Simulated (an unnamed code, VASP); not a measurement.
# SnO: VASP beside the unnamed code

Contents of INCAR:

```
SYSTEM = SnO
PREC = Accurate
ENCUT = 520
EDIFF = 1E-6
ISMEAR = 0
SIGMA = 0.05
LREAL = .False.
LASPH = .True.
NELM = 120
ALGO = Normal
ISIF = 2
LWAVE = .False.
LCHARG = .False.
LDIPOL = .True.
IDIPOL = 3
DIPOL = 0.5 0.5 0.342
GGA = PE
IVDW = 12
NBANDS = 50
GGA_COMPAT = .False.
NELMDL = -8
```

File KPOINTS:

```
Automatic mesh
0
Gamma
  7 7 1
  0 0 0
```

The input POSCAR:

```
SnO
1.0
    4.7229720650      0.0000000000      0.0000000000
    0.0000000000      4.7229720650      0.0000000000
    0.0000000000      0.0000000000     18.9550005206
Sn O
4 4
Direct
    0.0000000000      0.0000000000      0.2565945659
    0.5000000000      0.5000000000      0.2565945659
   -0.5000000000      0.9000000000      0.4268662711
    0.0000000000      1.4000000000      0.4268662711
    0.0000000000      0.5000000000      0.2757847595
    0.5000000000      0.0000000000      0.2374043723
   -0.5000000000      1.4000000000      0.4460564647
    0.0000000000      0.9000000000      0.4076760774
```

Input for the unnamed code:

```yaml
crystal:
  lattice:
    - [4.7229721344, 0.0, 0.0]
    - [0.0, 4.7229721344, 0.0]
    - [0.0, 0.0, 18.9550006443]
  atoms:
    - { symbol: Sn, position: [0.0, 0.0, 0.2565945659] }
    - { symbol: Sn, position: [0.5, 0.5, 0.2565945659] }
    - { symbol: O, position: [0.0, 0.5, 0.275784761] }
    - { symbol: O, position: [0.5, 0.0, 0.2374043707] }
    - { symbol: Sn, position: [-0.5, 0.9, 0.4268662732] }
    - { symbol: Sn, position: [0.0, 1.4, 0.4268662732] }
    - { symbol: O, position: [-0.5, 1.4, 0.4460564683] }
    - { symbol: O, position: [0.0, 0.9, 0.4076760781] }
basis:
  ecutwfc: 420
kpoints:
  mp_grid: { grid: [7, 7, 1] }
hamiltonian:
  xc: pbe
  pseudopotentials: { kind: paw, paw: { folder: soft_1 } }
  dispersion: d3bj
scf:
  occupations: { method: gaussian, width: 0.05 }
output:
  forces: true
  eigenvalues: true
efield:
  axis: 3
  dipole_correction: true
  ramp_width: 0.04
```

Alike in both runs: task single point; functional PBE; dispersion D3(BJ); k mesh 7 × 7 × 1; occupations gaussian, width 0.05 eV; no spin polarisation.

|  | VASP | unnamed code |
| --- | --- | --- |
| version | VASP 6.6.1 | unnamed code |
| potentials or method | VASP PAW PBE potentials, release 64 (Sn_d, O) | scalar-relativistic, plane waves, PAW |
| plane-wave cutoff (eV) | 520 | 420 |
| valence electrons in the cell | 80 | 80 |

```tsv
	VASP	unnamed code	unnamed code less VASP
gap on the k mesh at the Fermi level (eV)	0.10	0.10	+0.004
least direct gap on the mesh (eV)	0.17	0.17	0.000
rms of the force components (eV/Å)	0.161	0.162	+0.0011
```

Run times:

- unnamed code: 22 s of wall time on 1 thread of an Intel Xeon Platinum 8488C (Sapphire Rapids), started by `dft run input.yaml --threads 1 --pin off --max-ram 3072MiB --backend cpu --events-out ev --progress --plain --runs-dir out`.

Each run was timed once on a shared host, so it is rough. A time includes anything else that the run computed. The unnamed code was a development build.
